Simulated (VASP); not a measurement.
**Rb: relaxation of cell and atoms with PBEsol**

Rb:

```
CELL_PARAMETERS angstrom
0.00000 4.85500 4.85500
4.85500 0.00000 4.85500
4.85500 4.85500 0.00000
ATOMIC_POSITIONS crystal
Rb 0.00000 0.00000 0.00000
Rb 0.25000 0.25000 0.25000
```

This isn't the form of Rb at room conditions, which is bcc.

| Quantity | Value |
| --- | --- |
| Program | VASP 6.6.1 |
| Task | relaxation of cell and atoms |
| Functional | PBEsol |
| Potentials or basis | VASP PAW PBE potentials, release 64 (Rb_sv) |
| Cutoff | 500 eV |
| k mesh | 4 × 4 × 4 |
| Occupations | methfessel-paxton, width 0.1 eV |
| Spin | no spin polarisation |
| Dipole correction | no |
| Further INCAR settings | ALGO = Normal; EDIFF = 1e-07; IBRION = 2; EDIFFG = -0.01; NSW = 80; ISIF = 3 |

* Relaxed volume: 124.59 Å³/atom
* Relaxed cell: a = 7.063 Å, b = 7.063 Å, c = 7.063 Å, α = 60.00°, β = 60.00°, γ = 60.00°
* Space group after relaxing (to 0.1 Å): Fd-3m (No. 227)
* Energy gained by relaxing: 3.4 meV/atom
* Ionic steps: 5
* Pressure after relaxing: 0.0 GPa
* Band gap on the k mesh: zero (bands 9 and 10 overlap by 0.26 eV)

Step by step:
```tsv
step	energy change (eV)	largest force (eV/Å)	pressure (GPa)	volume (Å³)
1	0.0000	0.0000	0.12	228.87
2	-0.0019	0.0000	0.10	231.68
3	-0.0057	0.0000	0.05	240.25
4	-0.0056	0.0000	-0.04	258.00
5	-0.0069	0.0000	0.00	249.19
```

Final structure:
```xyz
2
Lattice="0.0000 4.9946 4.9946 4.9946 0.0000 4.9946 4.9946 4.9946 0.0000" Properties=species:S:1:pos:R:3 pbc="T T T"
Rb    0.0000    0.0000    0.0000
Rb    2.4973    2.4973    2.4973
```

Levels at points of the mesh, in eV from the Fermi level:
| k point | band 6 | band 7 | band 8 | band 9 | band 10 | band 11 | band 12 | band 13 |
| --- | --- | --- | --- | --- | --- | --- | --- | --- |
| (0.00, 0.00, 0.00) | -13.43 | -13.43 | -13.43 | -1.72 | 2.02 | 2.02 | 2.02 | 2.16 |
| (0.50, 0.00, 0.00) | -13.44 | -13.42 | -13.42 | -0.70 | -0.13 | 1.69 | 1.69 | 1.98 |
| (0.50, 0.50, 0.00) | -13.49 | -13.41 | -13.41 | -0.05 | -0.05 | 1.01 | 1.01 | 1.65 |

Wall time 3.1 min on 1 thread of Intel(R) Xeon(R) Processor (Emerald Rapids), on a shared host, peak memory 0.35 GiB.

Caveat: the PAW data sets were made with another functional, which shifts forces and pressure a little.
